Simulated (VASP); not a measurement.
# AlRu (Pm-3m) in VASP: further runs

AlRu is run at these levels: r2SCAN+rVV10; tasks: single point.

Everything below comes from runs of VASP 6.6.1. Logs are shortened: lines on timing, memory, paths and dates and some standing lists are left out, and cuts for length are marked.

### Step 1. The cell of the first run

The structure is cubic, space group Pm-3m (No. 221). The conventional cell has a = 2.970 Å, b = 2.970 Å, c = 2.970 Å, α = 90.00°, β = 90.00°, γ = 90.00°. Within 3.4 Å of Ru (site symmetry m-3m) lie 8 Al at 2.57 Å and 6 Ru at 2.97 Å. Al (site symmetry m-3m) has 8 Ru at 2.57 Å and 6 Al at 2.97 Å within 3.4 Å.

### Step 2. Single point, r2SCAN+rVV10

Input file POSCAR:

```
AlRu
1.0
    2.9700000000      0.0000000000      0.0000000000
    0.0000000000      2.9700000000      0.0000000000
    0.0000000000      0.0000000000      2.9700000000
Ru Al
1 1
Direct
    0.0000000000      0.0000000000      0.0000000000
    0.5000000000      0.5000000000      0.5000000000
```

Input file INCAR.step1:

```
  PREC = Accurate
  ENCUT = 550
  ISMEAR = 0
  SIGMA = 0.1
  LREAL = F
  LASPH = T
  NELM = 120
  NBANDS = 16
  GGA = PE
  ALGO = Normal
  EDIFF = 1E-5
  LWAVE = T
  LCHARG = F
  GGA_COMPAT = F
```

Input file INCAR.step2:

```
  PREC = Accurate
  ENCUT = 550
  EDIFF = 1E-6
  ISMEAR = 0
  SIGMA = 0.1
  LREAL = F
  LASPH = T
  NELM = 120
  ALGO = Normal
  ISIF = 2
  LWAVE = F
  LCHARG = F
  METAGGA = R2SCAN
  LMIXTAU = T
  LUSE_VDW = T
  IVDW_NL = 2
  BPARAM = 11.95
  CPARAM = 0.0093
  NBANDS = 16
  ISTART = 1
  GGA_COMPAT = F
```

Input file KPOINTS:

```
Automatic mesh
0
Gamma
  6 6 6
```

Potentials or basis: VASP PAW PBE potentials, release 64 (Ru_pv, Al).

Command:

```console
> cat potpaw_PBE.64/Ru_pv/POTCAR potpaw_PBE.64/Al/POTCAR > POTCAR
> cp INCAR.step1 INCAR
> mpirun -np 1 vasp_std > vasp.out
> cp INCAR.step2 INCAR
> mpirun -np 1 vasp_std > vasp.out
```

OUTCAR:

```text
PREC = Accurate
   ENCUT = 550
   EDIFF = 1E-6
   ISMEAR = 0
   LREAL = F
   LASPH = T
   NELM = 120
   ISIF = 2
   METAGGA = R2SCAN
   IVDW_NL = 2
   BPARAM = 11.95
   ISTART = 1

 ion  position               nearest neighbor table
   1  0.000  0.000  0.000-   2 2.57   2 2.57   2 2.57   2 2.57   2 2.57   2 2.57   2 2.57   2 2.57

   2  0.500  0.500  0.500-   1 2.57   1 2.57   1 2.57   1 2.57   1 2.57   1 2.57   1 2.57   1 2.57

  LATTYP: Found a simple cubic cell.
 ALAT       =     2.9700000000

  Lattice vectors:

 A1 = (   2.9700000000,   0.0000000000,   0.0000000000)
 A2 = (   0.0000000000,   2.9700000000,   0.0000000000)
 A3 = (   0.0000000000,   0.0000000000,   2.9700000000)

Analysis of symmetry for initial positions (statically):
=====================================================================
 Subroutine PRICEL returns:
 Original cell was already a primitive cell.

 Routine SETGRP: Setting up the symmetry group for a
 simple cubic supercell.

 Subroutine GETGRP returns: Found 48 space group operations
 (whereof 48 operations were pure point group operations)
 out of a pool of 48 trial point group operations.

The static configuration has the point symmetry O_h .

Analysis of symmetry for dynamics (positions and initial velocities):
=====================================================================
 Subroutine PRICEL returns:
 Original cell was already a primitive cell.

 Routine SETGRP: Setting up the symmetry group for a
 simple cubic supercell.

 Subroutine GETGRP returns: Found 48 space group operations
 (whereof 48 operations were pure point group operations)
 out of a pool of 48 trial point group operations.

The dynamic configuration has the point symmetry O_h .

 Subroutine INISYM returns: Found 48 space group operations
 (whereof 48 operations are pure point group operations),
 and found     1 'primitive' translations

----------------------------------------------------------------------------------------

                                     Primitive cell

  volume of cell :      26.1981
[... 76 lines left out ...]
   ISTART =      1    job   : 0-new  1-cont  2-samecut
   ICHARG =      0    charge: 1-file 2-atom 10-const
   ISPIN  =      1    spin polarized calculation?
   LNONCOLLINEAR =      F non collinear calculations
   LSORBIT =      F    spin-orbit coupling
   LASPH  =      T    aspherical Exc in radial PAW
   ENCUT  =  550.0 eV  40.42 Ry    6.36 a.u.   5.68  5.68  5.68*2*pi/ulx,y,z
   NELM   =    120;   NELMIN=  2; NELMDL=  0     # of ELM steps
   EDIFF  = 0.1E-05   stopping-criterion for ELM
   LREAL  =      F    real-space projection
   EDIFFG = 0.1E-04   stopping-criterion for IOM
   NSW    =      0    number of steps for IOM
   IBRION =     -1    ionic relax: 0-MD 1-quasi-New 2-CG
   NFREE  =      0    steps in history (QN), initial steepest desc. (CG)
   ISIF   =      2    stress and relaxation
   ISYM   =      2    0-nonsym 1-usesym 2-fastsym
   POTIM  = 0.5000    time-step for ionic-motion
   TEBEG  =    0.0;   TEEND  =   0.0 temperature during run
   PSTRESS=    0.0 pullay stress
   NELECT =      17.0000    total number of electrons
   NUPDOWN=      -1.0000    fix difference up-down
   EMIN   =  10.00;   EMAX   =-10.00  energy-range for DOS
   EFERMI =   0.00;   METHOD = LEGACY
   ISMEAR =     0;   SIGMA  =   0.10  broadening in eV -4-tet -1-fermi 0-gaus
   EFERMI_NEDOS =   21; number of points for ismear=-14 and -15
   IALGO  =     38    algorithm
   IMIX   =      4    mixing-type and parameters
     AMIX     =   0.40;   BMIX     =  1.00
     AMIX_MAG =   1.60;   BMIX_MAG =  1.00
  volume/ion in A,a.u.               =      13.10        88.40
  Fermi-wavevector in a.u.,A,eV,Ry     =   1.417320  2.678347 27.331342  2.008797
  Thomas-Fermi vector in A             =   2.538563
   LORBIT       =      0    0 simple, 1 ext, 2 COOP (PROOUT), +10 PAW based schemes
   METAGGA = R2SCAN    functional components
   LHFCALC =     F    Hartree Fock is set to
   AEXX    =    0.0000 exact exchange contribution
   IVDW_NL    =     2    kernel type
   BPARAM     =11.9500
   IVDW    =     0    specifies the selected vdW correction
   LEPSILON=     F    determine dielectric tensor
   LRPA    =     F    only Hartree local field effects (RPA)
 non-spin polarized calculation
 Gauss-broadening in eV      SIGMA  =   0.10
  energy-cutoff  :      550.00
  volume of cell :       26.20
 maximum number of plane-waves:       804
 NGX is ok and might be reduce to    24

 number of electron      16.9999996 magnetization

 Free energy of the ion-electron system (eV)
  ---------------------------------------------------
  ext. energy  EPLUGINS =         0.00000000
  ---------------------------------------------------
  free energy    TOTEN  =       -33.26949223 eV

  energy without entropy =      -33.25604303  energy(sigma->0) =      -33.26276763

 E-fermi :  10.7340     XC(G=0): -13.7610

 val. band max:       10.7236871503   @ k =   0.3333   0.1667   0.0000
 cond. band min:      10.8061069784   @ k =   0.5000   0.1667   0.0000
 fundamental gap:      0.0824198281
 Fermi energy:        10.7339991492

 k-point     1 :       0.0000    0.0000    0.0000
  band No.  band energies     occupation
      1     -32.2209      2.00000
      2     -32.2209      2.00000
      3     -32.2209      2.00000
      4       0.5490      2.00000
      5       7.0425      2.00000
      6       7.0425      2.00000
[... 357 lines left out ...]
      3     -32.4105      2.00000
      4       5.8211      2.00000
      5       5.8211      2.00000
      6       5.8211      2.00000
[... 8 lines left out ...]
     15      20.0406      0.00000
     16      21.1725      0.00000

------------------------ aborting loop because EDIFF is reached ----------------------------------------

  FORCE on cell =-STRESS in cart. coord.  units (eV):
  Direction    XX          YY          ZZ          XY          YZ          ZX
  --------------------------------------------------------------------------------------
  -------------------------------------------------------------------------------------
  Total        0.2834247      0.2834247      0.2834247     -0.0000000      0.0000000     -0.0000000
  in kB       17.3332097     17.3332097     17.3332097     -0.0000000      0.0000000     -0.0000000
  external PRESSURE =      17.3332097 kB  Pullay stress =       0.0000000 kB

 VOLUME and BASIS-vectors are now :
 -----------------------------------------------------------------------------
  energy-cutoff  :      550.00
  volume of cell :       26.20
      direct lattice vectors                 reciprocal lattice vectors
     2.970000000  0.000000000  0.000000000     0.336700337  0.000000000  0.000000000
     0.000000000  2.970000000  0.000000000     0.000000000  0.336700337  0.000000000
     0.000000000  0.000000000  2.970000000     0.000000000  0.000000000  0.336700337

 POSITION                                       TOTAL-FORCE (eV/Angst)
 -----------------------------------------------------------------------------------
      0.00000      0.00000      0.00000         0.000000      0.000000      0.000000
      1.48500      1.48500      1.48500         0.000000      0.000000      0.000000
 -----------------------------------------------------------------------------------
    total drift:                                0.000000      0.000000      0.000000

  FREE ENERGIE OF THE ION-ELECTRON SYSTEM (eV)
  ---------------------------------------------------
  free  energy   TOTEN  =       -33.2694922263 eV

  energy  without entropy=      -33.2560430251  energy(sigma->0) =      -33.26276763
```

OUTCAR.step1:

```text
PREC = Accurate
   ENCUT = 550
   ISMEAR = 0
   LREAL = F
   LASPH = T
[... 595 lines left out ...]
 -----------------------------------------------------------------------------------
      0.00000      0.00000      0.00000         0.000000      0.000000      0.000000
      1.48500      1.48500      1.48500         0.000000      0.000000      0.000000
 -----------------------------------------------------------------------------------
    total drift:                                0.000000      0.000000      0.000000

  FREE ENERGIE OF THE ION-ELECTRON SYSTEM (eV)
  ---------------------------------------------------
  free  energy   TOTEN  =       -14.2407029256 eV

  energy  without entropy=      -14.2277563455  energy(sigma->0) =      -14.23422964
```

Run time: 51 s. Hardware: 1 thread of Intel Xeon (Emerald Rapids), shared host; peak memory 0.21 GiB.

Results:

- Free energy: -33.2695 eV
- Pressure: 1.7 GPa
- Band gap on the k mesh: zero (an odd number of electrons rules out a gap without spin polarisation)

Levels at points of the mesh, in eV from the Fermi level:
```csv
k point,band 4,band 5,band 6,band 7,band 8,band 9,band 10,band 11,band 12,band 13
"(0.00, 0.00, 0.00)",-10.18,-3.69,-3.69,0.32,0.32,0.32,6.75,6.75,6.75,10.44
"(0.50, 0.00, 0.00)",-6.15,-5.61,-2.79,-1.60,-1.60,0.59,2.71,7.85,10.44,11.85
"(0.50, 0.50, 0.00)",-6.31,-3.13,-1.37,-1.37,-1.15,-1.15,1.90,5.93,7.12,10.44
"(0.50, 0.50, 0.50)",-4.91,-4.91,-4.91,2.00,2.00,3.45,4.50,4.50,4.50,9.31
```

Caveat: the PAW data sets were made with another functional, which shifts forces and pressure a little.

### Step 3. Single point, r2SCAN+rVV10

This run uses another cell than the first one, of 13.18 Å³/atom.

Input file POSCAR:

```
AlRu
1.0
    2.9764523392      0.0000000000      0.0000000000
    0.0000000000      2.9764523392      0.0000000000
    0.0000000000      0.0000000000      2.9764523392
Ru Al
1 1
Direct
    0.0000000000      0.0000000000      0.0000000000
    0.5000000000      0.5000000000      0.5000000000
```

Input file INCAR.step1:

```
SYSTEM = AlRu
ALGO     = Normal         ! electronic algorithm
EDIFF    = 1E-5           ! SCF threshold, eV
ENCUT    = 550            ! plane-wave cutoff, eV
GGA      = PE             ! functional
GGA_COMPAT= .FALSE.      
ISMEAR   = 0              ! smearing method
LASPH    = .TRUE.         ! aspherical terms in the spheres
LCHARG   = .FALSE.        ! write CHGCAR
LREAL    = .FALSE.        ! projectors in reciprocal space
LWAVE    = .TRUE.         ! write WAVECAR
NBANDS   = 16             ! bands
NELM     = 120            ! most SCF steps
PREC     = Accurate       ! precision mode
SIGMA    = 0.1            ! smearing width, eV
```

Input file INCAR.step2:

```
SYSTEM = AlRu
ALGO     = Normal         ! electronic algorithm
BPARAM   = 11.95        
CPARAM   = 0.0093       
EDIFF    = 1E-6           ! SCF threshold, eV
ENCUT    = 550            ! plane-wave cutoff, eV
GGA_COMPAT= .FALSE.      
ISIF     = 2              ! what is computed and relaxed
ISMEAR   = 0              ! smearing method
ISTART   = 1            
IVDW_NL  = 2            
LASPH    = .TRUE.         ! aspherical terms in the spheres
LCHARG   = .TRUE.         ! write CHGCAR
LELF     = .TRUE.         ! ELF
LMIXTAU  = .TRUE.       
LREAL    = .FALSE.        ! projectors in reciprocal space
LUSE_VDW = .TRUE.       
LVHAR    = .TRUE.       
LWAVE    = .FALSE.        ! write WAVECAR
METAGGA  = R2SCAN         ! meta-GGA
NBANDS   = 16             ! bands
NELM     = 120            ! most SCF steps
PREC     = Accurate       ! precision mode
SIGMA    = 0.1            ! smearing width, eV
```

Input file KPOINTS:

```
k-points
0
G
  14 14 14
  0 0 0
```

Potentials or basis: VASP PAW PBE potentials, release 64 (Ru_pv, Al).

Command:

```console
> cat potpaw_PBE.64/Ru_pv/POTCAR potpaw_PBE.64/Al/POTCAR > POTCAR
> cp INCAR.step1 INCAR
> mpirun -np 1 vasp_std > vasp.out
> cp INCAR.step2 INCAR
> mpirun -np 1 vasp_std > vasp.out
```

Wall time 76 s (1 thread of Intel Xeon (Emerald Rapids), shared host); peak memory 0.25 GiB.

The run converged. Its results:

```yaml
Free_energy: -33.2770 eV
Pressure: 0.4 GPa
Band_gap_on_the_k_mesh: zero (an odd number of electrons rules out a gap without spin polarisation)
```

Levels at points of the mesh, in eV from the Fermi level:
```
           k point  band 7  band 8  band 9  band 10  band 11  band 12
(0.00, 0.00, 0.00)    0.18    0.18    0.18     6.58     6.58     6.58
(0.50, 0.00, 0.00)   -1.73   -1.73    0.45     2.57     7.72    10.36
(0.50, 0.50, 0.00)   -1.50   -1.28   -1.28     1.76     5.75     6.92
(0.50, 0.50, 0.50)    1.87    1.87    3.28     4.35     4.35     4.35
```

Caveat: the PAW data sets were made with another functional, which shifts forces and pressure a little.

The gap in the log of VASP goes by the Fermi energy; the results here count the filled bands.